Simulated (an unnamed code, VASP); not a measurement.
## Two plane-wave programs on TiAl3Ni2

```
Ti Al Ni
1.0
     2.83009    0.00000    0.00000
     0.00000    2.83009    0.00000
     0.00000    0.00000   10.07711
Ti Al Ni
1 3 2
Direct
  0.50000 0.50000 0.00000
  0.00000 0.00000 0.80070
  0.00000 0.00000 0.19930
  0.00000 0.00000 0.50000
  0.50000 0.50000 0.35050
  0.50000 0.50000 0.64950
```

Alike in both runs: task relaxation of cell and atoms; functional PBE; k mesh 14 × 14 × 4; occupations gaussian, width 0.1 eV; no spin polarisation.

```csv
,VASP,unnamed code
version,VASP 6.6.1,unnamed code
potentials or method,"VASP PAW PBE potentials, release 64 (Ti_sv, Al, Ni)","scalar-relativistic, plane waves, PAW"
plane-wave cutoff (eV),600,420
valence electrons in the cell,41,57
```

The unnamed code gave:

| Quantity | Value |
| --- | --- |
| gap on the k mesh at the Fermi level, each at its own relaxed structure (eV) | none |
| relaxed volume (Å³/atom) | 13.47 |
| relaxed length of the cell vector where the two differ most in proportion (Å) | 9.741 |

**Question.** What did VASP give for the same quantities?

**Answer.** gap on the k mesh at the Fermi level, each at its own relaxed structure (eV): none; relaxed volume (Å³/atom): 13.47; relaxed length of the cell vector where the two differ most in proportion (Å): 9.732.

A gap of «none» marks a metal or a gap that the smearing closes. VASP's potentials hold 41 valence electrons a cell and the unnamed code's 57, so a difference there can come from the potentials and not from the codes.

Cost of the runs:

|  | VASP | unnamed code |
| --- | --- | --- |
| wall time | not given | 101 s |
| run on | 1 core | 1 thread |
| processor | virtual AMD Turin | Intel Xeon Platinum 8259CL (Skylake/Cascade Lake) |
| launch command | `mpirun -np 1 vasp_std > vasp.out` | `dft run input.yaml --threads 1 --pin off --max-ram 2560MiB --backend cpu --events-out ev --progress --plain --runs-dir out` |

Each run was timed once on a shared host, so it is rough. The unnamed code's time covers its whole relaxation, of 6 steps. The unnamed code was a development build.
